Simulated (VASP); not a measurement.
# SnO2 (R-3m) in VASP: notebook, part 2 of 2

VASP 6.6.1. The steps go on from the part before.

### 4 Single point, PBE

This run uses another cell than the first one, of 14.98 Å³/atom.

Contents of INCAR:

```
SYSTEM = SnO2
  PREC = Accurate
  ENCUT = 520
  EDIFF = 1E-6
  ISMEAR = 0
  SIGMA = 0.05
  LREAL = .False.
  LASPH = .True.
  NELM = 100
  ALGO = Normal
  ISIF = 2
  LWAVE = .False.
  LCHARG = .False.
  GGA = PE
  NBANDS = 20
```

Contents of KPOINTS:

```
regular mesh
0
Gamma
  12 12 12
  0 0 0
```

Contents of POSCAR:

```
SnO2
1.0
    1.5628500000      0.9023118682      5.3117000000
   -1.5628500000      0.9023118682      5.3117000000
    0.0000000000     -1.8046237364      5.3117000000
Sn O
1 2
Direct
    0.5000000000      0.5000000000      0.5000000000
    0.2348826742      0.2348826742      0.2348826742
    0.7651173258      0.7651173258      0.7651173258
```

Potentials or basis: VASP PAW PBE potentials, release 64 (Sn_d, O).

On the command line:

```sh
$ cat potpaw_PBE.64/Sn_d/POTCAR potpaw_PBE.64/O/POTCAR > POTCAR
$ mpirun -np 1 vasp_std > vasp.out
```

OUTCAR:

```text
SYSTEM = SnO2
   PREC = Accurate
   ENCUT = 520
   EDIFF = 1E-6
   ISMEAR = 0
   LREAL = .False.
   LASPH = .True.
   NELM = 100
   ISIF = 2
   GGA = PE

 ion  position               nearest neighbor table
   1  0.500  0.500  0.500-   2 2.11   3 2.11   2 2.11   2 2.11   3 2.11   3 2.11
   2  0.235  0.235  0.235-   1 2.11   1 2.11   1 2.11
   3  0.765  0.765  0.765-   1 2.11   1 2.11   1 2.11

  LATTYP: Found a trigonal (rhomboedric) cell.
 ALAT       =     5.6098862484
 COS(alpha) =     0.8447768546

  Lattice vectors:

 A1 = (   1.5628500000,   0.9023118682,   5.3117000000)
 A2 = (  -1.5628500000,   0.9023118682,   5.3117000000)
 A3 = (   0.0000000000,  -1.8046237364,   5.3117000000)

Analysis of symmetry for initial positions (statically):
=====================================================================
 Subroutine PRICEL returns:
 Original cell was already a primitive cell.

 Routine SETGRP: Setting up the symmetry group for a
 trigonal (rhombohedral) supercell.

 Subroutine GETGRP returns: Found 12 space group operations
 (whereof 12 operations were pure point group operations)
[... 164 lines left out ...]

  energy without entropy =      -18.07484467  energy(sigma->0) =      -18.07484467

 E-fermi :   2.8850     XC(G=0):  -9.6759

 val. band max:        2.5841692858   @ k =  -0.1667   0.2500   0.0833
 cond. band min:       5.2062796199   @ k =   0.0000   0.0000   0.0000
 fundamental gap:      2.6221103341
 Fermi energy:         2.8849590234

 k-point     1 :       0.0000    0.0000    0.0000
  band No.  band energies     occupation
      1     -17.2171      2.00000
      2     -17.0569      2.00000
      3     -17.0569      2.00000
      4     -16.7999      2.00000
      5     -16.7999      2.00000
      6     -15.4004      2.00000
[... 541 lines left out ...]
     19      15.7463      0.00000
     20      17.1140      0.00000

 [... further k-points ...]

------------------------ aborting loop because EDIFF is reached ----------------------------------------

  FORCE on cell =-STRESS in cart. coord.  units (eV):
  Direction    XX          YY          ZZ          XY          YZ          ZX
  --------------------------------------------------------------------------------------
  -------------------------------------------------------------------------------------
  Total        2.7853239      2.7853239     -0.8299458      0.0000000     -0.0000000     -0.0000000
  in kB       99.2950356     99.2950356    -29.5870419      0.0000000     -0.0000000     -0.0000000
  external PRESSURE =      56.3343431 kB  Pullay stress =       0.0000000 kB

 VOLUME and BASIS-vectors are now :
 -----------------------------------------------------------------------------
  energy-cutoff  :      520.00
  volume of cell :       44.94
      direct lattice vectors                 reciprocal lattice vectors
     1.562850000  0.902311868  5.311700000     0.319928336  0.184710711  0.062754548
    -1.562850000  0.902311868  5.311700000    -0.319928336  0.184710711  0.062754548
     0.000000000 -1.804623736  5.311700000     0.000000000 -0.369421422  0.062754548

 POSITION                                       TOTAL-FORCE (eV/Angst)
 -----------------------------------------------------------------------------------
      0.00000      0.00000      7.96755         0.000000      0.000000      0.000000
      0.00000      0.00000      3.74288         0.000000      0.000000     -0.364862
      0.00000      0.00000     12.19222         0.000000     -0.000000      0.364862
 -----------------------------------------------------------------------------------
    total drift:                                0.000000      0.000000     -0.000000

  FREE ENERGIE OF THE ION-ELECTRON SYSTEM (eV)
  ---------------------------------------------------
  free  energy   TOTEN  =       -18.0748446676 eV

  energy  without entropy=      -18.0748446676  energy(sigma->0) =      -18.07484467
```

OSZICAR:

```text
N       E                     dE             d eps       ncg     rms          rms(c)
DAV:   1     0.262000452538E+03    0.26200E+03   -0.14004E+04  7960   0.188E+03
DAV:   2     0.877535805377E+01   -0.25323E+03   -0.24012E+03  8332   0.491E+02
DAV:   3    -0.200468608865E+02   -0.28822E+02   -0.28565E+02  8920   0.143E+02
DAV:   4    -0.208775929055E+02   -0.83073E+00   -0.83003E+00  8316   0.262E+01
DAV:   5    -0.208948678901E+02   -0.17275E-01   -0.17274E-01  9272   0.398E+00    0.106E+01
DAV:   6    -0.180873308991E+02    0.28075E+01   -0.11116E+01 11612   0.559E+01    0.451E+00
DAV:   7    -0.180908236117E+02   -0.34927E-02   -0.67626E-01  7816   0.684E+00    0.212E+00
DAV:   8    -0.180756301005E+02    0.15194E-01   -0.60930E-02  8048   0.250E+00    0.551E-01
DAV:   9    -0.180743378055E+02    0.12923E-02   -0.92318E-03 10380   0.154E+00    0.867E-02
DAV:  10    -0.180748231301E+02   -0.48532E-03   -0.17644E-03  7996   0.339E-01    0.355E-02
DAV:  11    -0.180748419403E+02   -0.18810E-04   -0.50185E-05 11156   0.767E-02    0.194E-02
DAV:  12    -0.180748447323E+02   -0.27920E-05   -0.79278E-06  8016   0.288E-02    0.526E-03
DAV:  13    -0.180748446676E+02    0.64711E-07   -0.82400E-07  6852   0.966E-03
   1 F= -.18074845E+02 E0= -.18074845E+02  d E =-.415783E-19
```

Run time: 2.8 min. Hardware: 1 thread of Intel Xeon 6975P-C (Granite Rapids), shared host; peak memory 0.35 GiB.

What came out:

```yaml
Free_energy: -18.0748 eV
Pressure: 5.6 GPa
Largest_force: 0.365 eV/Å
Band_gap_on_the_k_mesh: 2.62 eV (least direct gap 2.90 eV)
```

Forces on the atoms (eV/Å):
```
Sn   0.000  0.000  0.000
O    0.000  0.000 -0.365
O    0.000  0.000  0.365
```

Caveat: the stress differs along the axes, from -3 to 10 GPa; spin-orbit coupling is left out, which moves the levels of the heavy elements.

### 5 Single point, PBE

This run uses another cell than the first one, of 15.01 Å³/atom.

Contents of INCAR:

```
  PREC = Accurate
  ENCUT = 520
  EDIFF = 1E-6
  ISMEAR = 0
  SIGMA = 0.05
  LREAL = F
  LASPH = T
  NELM = 60
  ALGO = Normal
  ISIF = 2
  LWAVE = F
  LCHARG = F
  GGA = PE
  NBANDS = 20
```

Contents of KPOINTS:

```
Automatic mesh
0
Gamma
  12 12 12
```

Contents of POSCAR:

```
SnO2
1.0
    1.6706500000      0.9645502272      4.6559333333
   -1.6706500000      0.9645502272      4.6559333333
    0.0000000000     -1.9291004544      4.6559333333
Sn O
1 2
Direct
    0.5000000000      0.5000000000      0.5000000000
    0.2348826742      0.2348826742      0.2348826742
    0.7651173258      0.7651173258      0.7651173258
```

On the command line:

```sh
$ cat potpaw_PBE.64/Sn_d/POTCAR potpaw_PBE.64/O/POTCAR > POTCAR
$ mpirun -np 1 vasp_std > vasp.out
```

Run time: 1.9 min. Hardware: 1 thread of Intel Xeon 6975P-C (Granite Rapids), shared host; peak memory 0.35 GiB.

The run converged. Its results:

```yaml
Free_energy: -18.1240 eV
Pressure: -5.6 GPa
Largest_force: 0.109 eV/Å
Band_gap_on_the_k_mesh: 1.32 eV (least direct gap 1.44 eV)
```

Forces on the atoms (eV/Å):
```
Sn   0.000  0.000  0.000
O    0.000  0.000  0.109
O    0.000  0.000 -0.109
```

Stress tensor (GPa, compression positive):
```
-8.54  0.00  0.00
 0.00 -8.54  0.00
 0.00  0.00  0.13
```

Levels at points of the mesh, in eV from the valence-band top:
```
           k point  band 11  band 12  band 13  band 14  band 15  band 16
(0.00, 0.00, 0.00)    -1.15    -1.15    -0.12     1.32     5.41    10.22
(0.50, 0.00, 0.00)    -1.28    -0.65    -0.61     4.83     7.45     9.23
(0.50, 0.50, 0.00)    -0.89    -0.49    -0.05     4.59     6.52    10.24
(0.50, 0.50, 0.50)    -1.32    -1.09    -1.09     2.67     5.36    10.44
```

Caveat: the stress differs along the axes, from -9 to 0 GPa; spin-orbit coupling is left out, which moves the levels of the heavy elements. A k mesh can miss the band edges.

### 6 Single point, PBE

This run uses another cell than the first one, of 15.06 Å³/atom.

Contents of INCAR:

```
SYSTEM = SnO2
PREC     = Accurate       ! precision mode
ENCUT    = 520            ! plane-wave cutoff, eV
EDIFF    = 1E-7           ! SCF threshold, eV
ISMEAR   = 0              ! smearing method
SIGMA    = 0.05           ! smearing width, eV
LREAL    = .FALSE.        ! projectors in reciprocal space
LASPH    = .TRUE.         ! aspherical terms in the spheres
NELM     = 80             ! most SCF steps
ALGO     = Normal         ! electronic algorithm
ISIF     = 2              ! what is computed and relaxed
LWAVE    = .FALSE.        ! write WAVECAR
LCHARG   = .TRUE.         ! write CHGCAR
GGA      = PE             ! functional
LELF     = .TRUE.         ! ELF
LVHAR    = .TRUE.       
NBANDS   = 20             ! bands
```

Contents of KPOINTS:

```
regular mesh
0
G
  12 12 12
  0 0 0
```

Contents of POSCAR:

```
SnO2
1.0
    1.6976000000      0.9801098170      4.5248000000
   -1.6976000000      0.9801098170      4.5248000000
    0.0000000000     -1.9602196339      4.5248000000
Sn O
1 2
Direct
    0.5000000000      0.5000000000      0.5000000000
    0.2348826742      0.2348826742      0.2348826742
    0.7651173258      0.7651173258      0.7651173258
```

Potentials or basis: VASP PAW PBE potentials, release 64 (Sn_d, O).

On the command line:

```sh
$ cat potpaw_PBE.64/Sn_d/POTCAR potpaw_PBE.64/O/POTCAR > POTCAR
$ mpirun -np 1 vasp_std > vasp.out
```

It took 2.1 min on 1 thread of Intel Xeon 6975P-C (Granite Rapids), shared host; peak memory 0.34 GiB.

Results (log left out):

```yaml
Free_energy: -18.0291 eV
Pressure: -8.3 GPa
Largest_force: 0.140 eV/Å
Band_gap_on_the_k_mesh: 0.97 eV (least direct gap 1.08 eV)
```

Forces on the atoms (eV/Å):
```
Sn   0.000  0.000  0.000
O    0.000  0.000  0.140
O    0.000  0.000 -0.140
```

Stress tensor (GPa, compression positive):
```
-12.42   0.00   0.00
  0.00 -12.42   0.00
  0.00   0.00  -0.11
```

Levels at points of the mesh, in eV from the valence-band top:
| k point | band 11 | band 12 | band 13 | band 14 | band 15 | band 16 |
| --- | --- | --- | --- | --- | --- | --- |
| (0.00, 0.00, 0.00) | -1.27 | -1.27 | -0.10 | 0.97 | 5.25 | 9.82 |
| (0.50, 0.00, 0.00) | -1.24 | -0.70 | -0.68 | 4.58 | 7.29 | 8.86 |
| (0.50, 0.50, 0.00) | -0.77 | -0.50 | -0.06 | 4.32 | 6.27 | 10.04 |
| (0.50, 0.50, 0.50) | -1.43 | -1.20 | -1.20 | 2.47 | 5.25 | 10.10 |

Caveat: the stress differs along the axes, from -12 to -0 GPa; spin-orbit coupling is left out, which moves the levels of the heavy elements.

### 7 Single point, PBE

This run uses another cell than the first one, of 15.12 Å³/atom.

INCAR, as its differences from that of step 6:

```diff
@@ -3,3 +3,3 @@
 ENCUT    = 520            ! plane-wave cutoff, eV
-EDIFF    = 1E-7           ! SCF threshold, eV
+EDIFF    = 1E-6           ! SCF threshold, eV
 ISMEAR   = 0              ! smearing method
@@ -8,3 +8,3 @@
 LASPH    = .TRUE.         ! aspherical terms in the spheres
-NELM     = 80             ! most SCF steps
+NELM     = 100            ! most SCF steps
 ALGO     = Normal         ! electronic algorithm
```

Contents of KPOINTS:

```
Automatic mesh
0
G
  12 12 12
  0 0 0
```

Contents of POSCAR:

```
SnO2
1.0
    1.5898000000      0.9178714580      5.1805666667
   -1.5898000000      0.9178714580      5.1805666667
    0.0000000000     -1.8357429159      5.1805666667
Sn O
1 2
Direct
    0.5000000000      0.5000000000      0.5000000000
    0.2348826742      0.2348826742      0.2348826742
    0.7651173258      0.7651173258      0.7651173258
```

On the command line:

```sh
$ cat potpaw_PBE.64/Sn_d/POTCAR potpaw_PBE.64/O/POTCAR > POTCAR
$ mpirun -np 1 vasp_std > vasp.out
```

Run time: 2.7 min. Hardware: 1 thread of Intel Xeon 6975P-C (Granite Rapids), shared host; peak memory 0.35 GiB.

The run converged. Its results:

```
Free energy            : -18.1622 eV
Pressure               : 1.9 GPa
Largest force          : 0.327 eV/Å
Band gap on the k mesh : 2.32 eV (least direct gap 2.54 eV)
```

Forces in eV/Å, atoms in the order of the input:
```
Sn   0.000  0.000  0.000
O    0.000  0.000 -0.327
O    0.000  0.000  0.327
```

Stress tensor (GPa, compression positive):
```
 4.13  0.00  0.00
 0.00  4.13  0.00
 0.00  0.00 -2.61
```

Levels at points of the mesh, in eV from the valence-band top:
```tsv
k point	band 10	band 11	band 12	band 13	band 14	band 15	band 16	band 17
(0.00, 0.00, 0.00)	-1.10	-0.65	-0.65	-0.22	2.32	5.92	11.12	11.54
(0.50, 0.00, 0.00)	-2.70	-1.44	-0.45	-0.37	5.47	7.65	10.53	12.16
(0.50, 0.50, 0.00)	-2.75	-1.27	-0.38	-0.03	5.28	7.07	10.88	11.67
(0.50, 0.50, 0.50)	-1.12	-1.00	-0.63	-0.63	3.24	5.77	11.24	11.63
```

Caveat: the stress differs along the axes, from -3 to 4 GPa; spin-orbit coupling is left out, which moves the levels of the heavy elements.

### 8 The runs side by side

| cell | gap on the mesh (eV) | pressure (GPa) | largest force (eV/Å) |
| --- | --- | --- | --- |
| a = 5.261 Å, angles 35.8°, 3 atoms | 2.00 | 0.6 | 0.06 |
| a = 5.150 Å, angles 37.2°, 3 atoms | 1.66 | -2.7 | 0.08 |
| a = 5.610 Å, angles 32.4°, 3 atoms | 2.62 | 5.6 | 0.36 |
| a = 5.040 Å, angles 38.7°, 3 atoms | 1.32 | -5.6 | 0.11 |
| a = 4.931 Å, angles 40.3°, 3 atoms | 0.97 | -8.3 | 0.14 |
| a = 5.496 Å, angles 33.6°, 3 atoms | 2.32 | 1.9 | 0.33 |

Alike in all rows: task single point; level PBE; potentials or basis VASP PAW PBE potentials, release 64 (Sn_d, O); no spin polarisation; k mesh 12 × 12 × 12; cutoff (eV) 520; smearing gaussian 0.05 eV.

Caveats: spin-orbit coupling is left out, which moves the levels of the heavy elements; the stress differs along the axes, from -3 to 10 GPa (at least some runs); the stress differs along the axes, from -9 to 0 GPa (at least some runs); the stress differs along the axes, from -12 to -0 GPa (at least some runs); the stress differs along the axes, from -3 to 4 GPa (at least some runs).

Total energies depend on the potentials used, so only differences within one code and one set of settings carry meaning.
